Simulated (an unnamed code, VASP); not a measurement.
# One calculation of GaN, two programs

Contents of INCAR:

```
ALGO = Normal ; EDIFF = 1E-6
ENCUT = 520 ; GGA = PE
ISIF = 2 ; ISMEAR = 0
LASPH = T ; LCHARG = F
LREAL = F ; LWAVE = F
NBANDS = 16 ; NELM = 80
PREC = Accurate ; SIGMA = 0.05
```

File KPOINTS:

```
k-points
0
Gamma
  10 10 10
```

The input POSCAR:

```
GaN
1.0
    0.0000000000      2.2535006075      2.2535006075
    2.2535006075      0.0000000000      2.2535006075
    2.2535006075      2.2535006075      0.0000000000
Ga N
1 1
Direct
    0.0665631061      0.0665631061     -0.1136303298
    0.7500000000      0.7500000000      0.7500000000
```

Input for the unnamed code:

```yaml
crystal:
  lattice:
    - [0.0, 2.2535006075, 2.2535006075]
    - [2.2535006075, 0.0, 2.2535006075]
    - [2.2535006075, 2.2535006075, 0.0]
  atoms:
    - { symbol: Ga, position: [0.0665631061, 0.0665631061, -0.1136303298] }
    - { symbol: "N", position: [0.75, 0.75, 0.75] }
basis:
  ecutwfc: 420
kpoints:
  mp_grid: { grid: [10, 10, 10] }
hamiltonian:
  xc: pbe
scf:
  occupations: { method: gaussian, width: 0.05 }
output:
  forces: true
  stress: true
  eigenvalues: true
  write_density: true
  write_potential: true
  elf: true
  volumetric_format: npy
```

Alike in both runs: task single point; functional PBE; k mesh 10 × 10 × 10; occupations gaussian, width 0.05 eV; no spin polarisation.

|  | VASP | unnamed code |
| --- | --- | --- |
| version | VASP 6.6.1 | unnamed code |
| potentials or method | VASP PAW PBE potentials, release 64 (Ga_d, N), cutoff 520 eV | scalar-relativistic, plane waves, PAW |
| valence electrons in the cell | 18 | 18 |

The unnamed code gave:

* gap on the k mesh at the Fermi level (eV): 1.44
* least direct gap on the mesh (eV): 1.44
* pressure (GPa): 13.5
* traceless stress, the component that is largest in VASP (GPa): -16.94
* rms of the force components (eV/Å): 1.729

Q: Estimate VASP's values.

A: gap on the k mesh at the Fermi level (eV): 1.44; least direct gap on the mesh (eV): 1.44; pressure (GPa): 13.2; traceless stress, the component that is largest in VASP (GPa): -16.45; rms of the force components (eV/Å): 1.701.

Atom by atom the forces differ by 0.028 eV/Å (rms over components).

Cost of the runs:

- unnamed code: 8.4 s of wall time on 1 thread of an Intel Xeon Platinum 8375C (Ice Lake), started by `dft run input.yaml --threads 1 --pin off --max-ram 2560MiB --backend cpu --events-out ev --progress --plain --runs-dir out`.

Each run was timed once on a host shared with other jobs, which can slow it. A time includes anything else that the run computed. The unnamed code was a development build.
